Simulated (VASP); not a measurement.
# Ta in VASP: further runs

The runs below take Ta through single point, with r2SCAN.

All numbers are computed with VASP 6.6.1; they aren't measurements. Logs are shortened: lines on timing, memory, paths and dates and some standing lists are left out, and cuts for length are marked.

**1. The cell of the first run**

The cell holds a slab with vacuum, 3 atoms: a = 4.675 Å, b = 4.675 Å, c = 17.909 Å, α = 90.00°, β = 90.00°, γ = 120.00°.

**2. Single point, r2SCAN**

POSCAR reads:

```
Ta
1.0
    4.6751490033      0.0000000000      0.0000000000
   -2.3375745016      4.0487978033      0.0000000000
    0.0000000000      0.0000000000     17.9086000000
Ta
3
Direct
    0.1666666665      0.3333333335      0.4467121499
    0.5000000005      0.9999999995      0.4999999998
    0.8333333335      0.6666666665      0.5532878501
```

INCAR.step1 reads:

```
PREC = Accurate
ENCUT = 440
ISMEAR = -1
SIGMA = 0.1
LREAL = False
LASPH = True
NELM = 120
LDIPOL = True
IDIPOL = 3
DIPOL = 0.5 0.5 0.500
NBANDS = 24
GGA = PE
ALGO = Normal
EDIFF = 1E-5
LWAVE = True
LCHARG = False
GGA_COMPAT = False
NELMDL = -8
```

INCAR.step2 reads:

```
PREC = Accurate
ENCUT = 440
EDIFF = 1E-6
ISMEAR = -1
SIGMA = 0.1
LREAL = False
LASPH = True
NELM = 120
ALGO = Normal
ISIF = 2
LWAVE = False
LCHARG = False
LDIPOL = True
IDIPOL = 3
DIPOL = 0.5 0.5 0.500
METAGGA = R2SCAN
LMIXTAU = True
NBANDS = 24
ISTART = 1
GGA_COMPAT = False
```

KPOINTS reads:

```
Automatic mesh
0
Gamma
  10 10 1
```

Potentials or basis: VASP PAW PBE potentials, release 64 (Ta_pv).

Started as:

```
$ cat potpaw_PBE.64/Ta_pv/POTCAR > POTCAR
$ cp INCAR.step1 INCAR
$ mpirun -np 1 vasp_std > vasp.out
$ cp INCAR.step2 INCAR
$ mpirun -np 1 vasp_std > vasp.out
```

OUTCAR:

```text
PREC = Accurate
   ENCUT = 440
   EDIFF = 1E-6
   ISMEAR = -1
   LREAL = False
   LASPH = True
   NELM = 120
   ISIF = 2
   METAGGA = R2SCAN
   ISTART = 1

 ion  position               nearest neighbor table
   1  0.167  0.333  0.447-   2 2.86   2 2.86   2 2.86   3 3.31   3 3.31   3 3.31
   2  0.500  1.000  0.500-   1 2.86   1 2.86   3 2.86   3 2.86   3 2.86   1 2.86
   3  0.833  0.667  0.553-   2 2.86   2 2.86   2 2.86   1 3.31   1 3.31   1 3.31

  LATTYP: Found a hexagonal cell.
 ALAT       =     4.6751490033
 C/A-ratio  =     3.8305944874

  Lattice vectors:

 A1 = (   4.6751490033,   0.0000000000,   0.0000000000)
 A2 = (  -2.3375745016,   4.0487978033,   0.0000000000)
 A3 = (   0.0000000000,   0.0000000000,  17.9086000000)

Analysis of symmetry for initial positions (statically):
=====================================================================
 Subroutine PRICEL returns:
 Original cell was already a primitive cell.

 Routine SETGRP: Setting up the symmetry group for a
 hexagonal supercell.

 Subroutine GETGRP returns: Found 12 space group operations
 (whereof  4 operations were pure point group operations)
 out of a pool of 24 trial point group operations.

The static configuration has the point symmetry C_2h.
 The point group associated with its full space group is D_3d.

Analysis of symmetry for dynamics (positions and initial velocities):
=====================================================================
 Subroutine PRICEL returns:
 Original cell was already a primitive cell.

 Routine SETGRP: Setting up the symmetry group for a
 hexagonal supercell.

 Subroutine GETGRP returns: Found 12 space group operations
 (whereof  4 operations were pure point group operations)
 out of a pool of 24 trial point group operations.

The dynamic configuration has the point symmetry C_2h.
 The point group associated with its full space group is D_3d.

 Subroutine INISYM returns: Found 12 space group operations
 (whereof  4 operations are pure point group operations),
 and found     1 'primitive' translations

----------------------------------------------------------------------------------------

                                     Primitive cell

  volume of cell :     338.9871

  direct lattice vectors                    reciprocal lattice vectors
     4.675149003  0.000000000  0.000000000     0.213896926  0.123493448  0.000000000
    -2.337574502  4.048797803  0.000000000     0.000000000  0.246986896  0.000000000
     0.000000000  0.000000000 17.908600000     0.000000000  0.000000000  0.055839094

  length of vectors
     4.675149003  4.675149003 17.908600000     0.246986896  0.246986896  0.055839094

  position of ions in fractional coordinates (direct lattice)
     0.166666666  0.333333334  0.446712150
     0.500000001  0.999999999  0.500000000
     0.833333334  0.666666666  0.553287850

  ion indices of the primitive-cell ions
   primitive index   ion index
                 1           1
                 2           2
                 3           3

----------------------------------------------------------------------------------------

 KPOINTS: Automatic mesh

Automatic generation of k-mesh.
 Grid dimensions read from file:
 generate k-points for:   10   10    1

 Generating k-lattice:

  Cartesian coordinates                     Fractional coordinates (reciprocal lattice)
     0.021389693  0.012349345  0.000000000     0.100000000  0.000000000  0.000000000
     0.000000000  0.024698690  0.000000000     0.000000000  0.100000000  0.000000000
     0.000000000  0.000000000  0.055839094     0.000000000  0.000000000  1.000000000

  Length of vectors
     0.024698690  0.024698690  0.055839094

  Shift w.r.t. Gamma in fractional coordinates (k-lattice)
     0.000000000  0.000000000  0.000000000

 Subroutine IBZKPT returns following result:
 ===========================================

 Found     14 irreducible k-points:

 Following reciprocal coordinates:
            Coordinates               Weight
  0.000000  0.000000  0.000000      1.000000
  0.100000 -0.000000  0.000000      6.000000
  0.200000 -0.000000  0.000000      6.000000
  0.300000  0.000000  0.000000      6.000000
  0.400000  0.000000  0.000000      6.000000
  0.500000 -0.000000  0.000000      3.000000
  0.100000  0.100000  0.000000      6.000000
  0.200000  0.100000  0.000000     12.000000
  0.300000  0.100000  0.000000     12.000000
  0.400000  0.100000  0.000000     12.000000
  0.200000  0.200000  0.000000      6.000000
  0.300000  0.200000  0.000000     12.000000
  0.400000  0.200000  0.000000      6.000000
  0.300000  0.300000  0.000000      6.000000
   k-points           NKPTS =     14   k-points in BZ     NKDIM =     14   number of bands    NBANDS=     24
   number of dos      NEDOS =    301   number of ions     NIONS =      3
   total plane-waves  NPLWV = 129024
   dimension x,y,z NGX =    32 NGY =   32 NGZ =  126
   dimension x,y,z NGXF=    64 NGYF=   64 NGZF=  252
   ions per type =               3
   NGX,Y,Z   is equivalent  to a cutoff of  11.38, 11.38, 11.70 a.u.
   NGXF,Y,Z  is equivalent  to a cutoff of  22.76, 22.76, 23.39 a.u.
 SYSTEM =  unknown system
   PREC   = accura    normal or accurate (medium, high low for compatibility)
   ISTART =      1    job   : 0-new  1-cont  2-samecut
   ICHARG =      0    charge: 1-file 2-atom 10-const
   ISPIN  =      1    spin polarized calculation?
   LNONCOLLINEAR =      F non collinear calculations
   LSORBIT =      F    spin-orbit coupling
   LASPH  =      T    aspherical Exc in radial PAW
   ENCUT  =  440.0 eV  32.34 Ry    5.69 a.u.   8.00  8.00 30.63*2*pi/ulx,y,z
   NELM   =    120;   NELMIN=  2; NELMDL=  0     # of ELM steps
   EDIFF  = 0.1E-05   stopping-criterion for ELM
   LREAL  =      F    real-space projection
   EDIFFG = 0.1E-04   stopping-criterion for IOM
   NSW    =      0    number of steps for IOM
   IBRION =     -1    ionic relax: 0-MD 1-quasi-New 2-CG
   NFREE  =      0    steps in history (QN), initial steepest desc. (CG)
   ISIF   =      2    stress and relaxation
   ISYM   =      2    0-nonsym 1-usesym 2-fastsym
   POTIM  = 0.5000    time-step for ionic-motion
   TEBEG  =    0.0;   TEEND  =   0.0 temperature during run
   PSTRESS=    0.0 pullay stress
   NELECT =      33.0000    total number of electrons
   NUPDOWN=      -1.0000    fix difference up-down
   EMIN   =  10.00;   EMAX   =-10.00  energy-range for DOS
   EFERMI =   0.00;   METHOD = LEGACY
   ISMEAR =    -1;   SIGMA  =   0.10  broadening in eV -4-tet -1-fermi 0-gaus
   EFERMI_NEDOS =   21; number of points for ismear=-14 and -15
   IALGO  =     38    algorithm
   IMIX   =      4    mixing-type and parameters
     AMIX     =   0.40;   BMIX     =  1.00
     AMIX_MAG =   1.60;   BMIX_MAG =  1.00
  volume/ion in A,a.u.               =     113.00       762.53
  Fermi-wavevector in a.u.,A,eV,Ry     =   0.753098  1.423150  7.716643  0.567157
  Thomas-Fermi vector in A             =   1.850460
   LORBIT       =      0    0 simple, 1 ext, 2 COOP (PROOUT), +10 PAW based schemes
   METAGGA = R2SCAN    functional components
   LHFCALC =     F    Hartree Fock is set to
   AEXX    =    0.0000 exact exchange contribution
   IVDW    =     0    specifies the selected vdW correction
   LEPSILON=     F    determine dielectric tensor
   LRPA    =     F    only Hartree local field effects (RPA)
 non-spin polarized calculation
  energy-cutoff  :      440.00
  volume of cell :      338.99
 maximum number of plane-waves:      7134
 NGX is ok and might be reduce to    32
   NGX = 15   NGY = 15   NGZ = 61

 number of electron      32.9999999 magnetization

 dipolmoment           0.000000      0.000000      0.000000 electrons x Angstroem

 Free energy of the ion-electron system (eV)
  ---------------------------------------------------
  ext. energy  EPLUGINS =         0.00000000
  ---------------------------------------------------
  free energy    TOTEN  =      -137.24936837 eV

  energy without entropy =     -137.05219811  energy(sigma->0) =     -137.15078324

 E-fermi :  -2.0450     XC(G=0):  -3.5226

 val. band max:       -2.0545064720   @ k =   0.3000   0.3000   0.0000
 cond. band min:      -2.0316792273   @ k =   0.3000   0.2000   0.0000
 fundamental gap:      0.0228272447
 Fermi energy:        -2.0450356162

 k-point     1 :       0.0000    0.0000    0.0000
  band No.  band energies     occupation
      1     -38.3572      2.00000
      2     -38.2783      2.00000
      3     -38.0183      2.00000
      4     -38.0183      2.00000
      5     -38.0100      2.00000
      6     -38.0100      2.00000
[... 16 lines left out ...]
     23       0.9529      0.00000
     24       0.9529      0.00000

 k-point     2 :       0.1000   -0.0000    0.0000
  band No.  band energies     occupation
      1     -38.3579      2.00000
      2     -38.2810      2.00000
      3     -38.0482      2.00000
      4     -38.0429      2.00000
      5     -37.9826      2.00000
      6     -37.9818      2.00000
[... 16 lines left out ...]
     23       0.6603      0.00000
     24       0.9417      0.00000

 k-point     3 :       0.2000   -0.0000    0.0000
  band No.  band energies     occupation
      1     -38.3598      2.00000
      2     -38.2892      2.00000
      3     -38.0806      2.00000
      4     -38.0551      2.00000
      5     -37.9594      2.00000
      6     -37.9566      2.00000
[... 16 lines left out ...]
     23       0.4916      0.00000
     24       0.9463      0.00000
[... 244 lines left out ...]
 k-point    13 :       0.4000    0.2000    0.0000
  band No.  band energies     occupation
      1     -38.3617      2.00000
      2     -38.3335      2.00000
      3     -38.0817      2.00000
      4     -38.0026      2.00000
      5     -37.9985      2.00000
      6     -37.9498      2.00000
[... 16 lines left out ...]
     23      -0.1065      0.00000
     24       0.4106      0.00000

 k-point    14 :       0.3000    0.3000    0.0000
  band No.  band energies     occupation
      1     -38.3566      2.00000
      2     -38.3433      2.00000
      3     -38.0389      2.00000
      4     -38.0363      2.00000
      5     -37.9939      2.00000
      6     -37.9617      2.00000
[... 16 lines left out ...]
     23      -0.1495      0.00000
     24      -0.0888      0.00000

------------------------ aborting loop because EDIFF is reached ----------------------------------------

 vacuum level on the upper side and lower side of the slab       (xc-potential included)        -0.040        -0.040

  FORCE on cell =-STRESS in cart. coord.  units (eV):
  Direction    XX          YY          ZZ          XY          YZ          ZX
  --------------------------------------------------------------------------------------
  -------------------------------------------------------------------------------------
  Total      -12.6574713    -12.6574713     -4.9418226     -0.0000000     -0.0000000     -0.0000000
  in kB      -59.8238491    -59.8238491    -23.3568653     -0.0000000     -0.0000000     -0.0000000
  external PRESSURE =     -47.6681878 kB  Pullay stress =       0.0000000 kB

 VOLUME and BASIS-vectors are now :
 -----------------------------------------------------------------------------
  energy-cutoff  :      440.00
  volume of cell :      338.99
      direct lattice vectors                 reciprocal lattice vectors
     4.675149003  0.000000000  0.000000000     0.213896926  0.123493448  0.000000000
    -2.337574502  4.048797803  0.000000000     0.000000000  0.246986896  0.000000000
     0.000000000  0.000000000 17.908600000     0.000000000  0.000000000  0.055839094

 POSITION                                       TOTAL-FORCE (eV/Angst)
 -----------------------------------------------------------------------------------
     -0.00000      1.34960      7.99999         0.000000      0.000000      2.579548
      0.00000      4.04880      8.95430        -0.000000      0.000000      0.000000
      2.33757      2.69920      9.90861         0.000000     -0.000000     -2.579548
 -----------------------------------------------------------------------------------
    total drift:                               -0.000000      0.000000      0.000004

  FREE ENERGIE OF THE ION-ELECTRON SYSTEM (eV)
  ---------------------------------------------------
  free  energy   TOTEN  =      -137.2493683732 eV

  energy  without entropy=     -137.0521981147  energy(sigma->0) =     -137.15078324

 vacuum level on the upper side and lower side of the slab         1.536         1.536
```

Run time: 8.8 min. Hardware: 1 thread of Intel Xeon Platinum 8259CL at 2.50GHz (Skylake/Cascade Lake), shared host; peak memory 0.41 GiB.

What came out:

```yaml
Free_energy: -137.2494 eV
Largest_force: 2.580 eV/Å
Band_gap_on_the_k_mesh: zero (an odd number of electrons rules out a gap without spin polarisation)
```

Forces on the atoms (eV/Å):
```
Ta   0.000  0.000  2.580
Ta   0.000  0.000  0.000
Ta   0.000  0.000 -2.580
```

Levels at points of the mesh, in eV from the Fermi level:
```
           k point  band 13  band 14  band 15  band 16  band 17  band 18  band 19  band 20  band 21  band 22
(0.00, 0.00, 0.00)    -1.86    -0.52    -0.52    -0.42    -0.42     0.20     0.23     1.14     2.05     2.05
(0.50, 0.00, 0.00)    -1.36    -0.95    -0.62    -0.42    -0.08     0.32     0.97     1.30     1.35     1.66
```

Caveat: the PAW data sets were made with another functional, which shifts forces and pressure a little; spin-orbit coupling is left out, which moves the levels of the heavy elements.

**3. Single point, r2SCAN**

POSCAR reads:

```
Ta
1.0
    4.6751490033      0.0000000000      0.0000000000
   -2.3375745016      4.0487978033      0.0000000000
    0.0000000000      0.0000000000     17.9086000000
Ta
3
Direct
    0.1666666667      0.3333333333      0.4729475034
    0.5000000000      1.0000000000      0.4999997658
    0.8333333333      0.6666666667      0.5270527306
```

INCAR.step1 reads:

```
SYSTEM = Ta
PREC     = Accurate       ! precision mode
ENCUT    = 440            ! plane-wave cutoff, eV
ISMEAR   = -1             ! smearing method
SIGMA    = 0.1            ! smearing width, eV
LREAL    = .False.        ! projectors in reciprocal space
LASPH    = .True.         ! aspherical terms in the spheres
NELM     = 120            ! most SCF steps
LDIPOL   = .True.       
IDIPOL   = 3            
DIPOL    = 0.5 0.5 0.500
NBANDS   = 24             ! bands
GGA      = PE             ! functional
ALGO     = Normal         ! electronic algorithm
EDIFF    = 1E-5           ! SCF threshold, eV
LWAVE    = .True.         ! write WAVECAR
LCHARG   = .False.        ! write CHGCAR
GGA_COMPAT= .False.      
NELMDL   = -8
```

INCAR.step2 reads:

```
SYSTEM = Ta
PREC     = Accurate       ! precision mode
ENCUT    = 440            ! plane-wave cutoff, eV
EDIFF    = 1E-6           ! SCF threshold, eV
ISMEAR   = -1             ! smearing method
SIGMA    = 0.1            ! smearing width, eV
LREAL    = .False.        ! projectors in reciprocal space
LASPH    = .True.         ! aspherical terms in the spheres
NELM     = 120            ! most SCF steps
ALGO     = Normal         ! electronic algorithm
ISIF     = 2              ! what is computed and relaxed
LWAVE    = .False.        ! write WAVECAR
LCHARG   = .True.         ! write CHGCAR
LDIPOL   = .True.       
IDIPOL   = 3            
DIPOL    = 0.5 0.5 0.500
METAGGA  = R2SCAN         ! meta-GGA
LMIXTAU  = .True.       
LELF     = .True.         ! ELF
LVHAR    = .True.       
LVACPOTAV= .True.       
NBANDS   = 24             ! bands
ISTART   = 1            
GGA_COMPAT= .False.
```

KPOINTS reads:

```
regular mesh
0
Gamma
  10 10 1
  0 0 0
```

Potentials or basis: VASP PAW PBE potentials, release 64 (Ta_pv).

Started as:

```
$ cat potpaw_PBE.64/Ta_pv/POTCAR > POTCAR
$ cp INCAR.step1 INCAR
$ mpirun -np 1 vasp_std > vasp.out
$ cp INCAR.step2 INCAR
$ mpirun -np 1 vasp_std > vasp.out
```

It took 7.4 min on 1 thread of Intel Xeon Platinum 8259CL at 2.50GHz (Skylake/Cascade Lake), shared host; peak memory 0.41 GiB.

The run converged. Its results:

```
Free energy            : -138.5048 eV
Largest force          : 0.026 eV/Å
Band gap on the k mesh : zero (an odd number of electrons rules out a gap without spin polarisation)
```

Forces on the atoms (eV/Å):
```
Ta   0.000  0.000 -0.026
Ta   0.000  0.000  0.000
Ta   0.000  0.000  0.026
```

Levels at points of the mesh, in eV from the Fermi level:
| k point | band 14 | band 15 | band 16 | band 17 | band 18 | band 19 |
| --- | --- | --- | --- | --- | --- | --- |
| (0.00, 0.00, 0.00) | -0.83 | -0.78 | -0.29 | 0.27 | 0.27 | 1.31 |
| (0.50, 0.00, 0.00) | -1.50 | -0.74 | -0.73 | -0.60 | 0.52 | 1.72 |

Caveat: the PAW data sets were made with another functional, which shifts forces and pressure a little; spin-orbit coupling is left out, which moves the levels of the heavy elements.

(Part 1 of 2 ends here.)
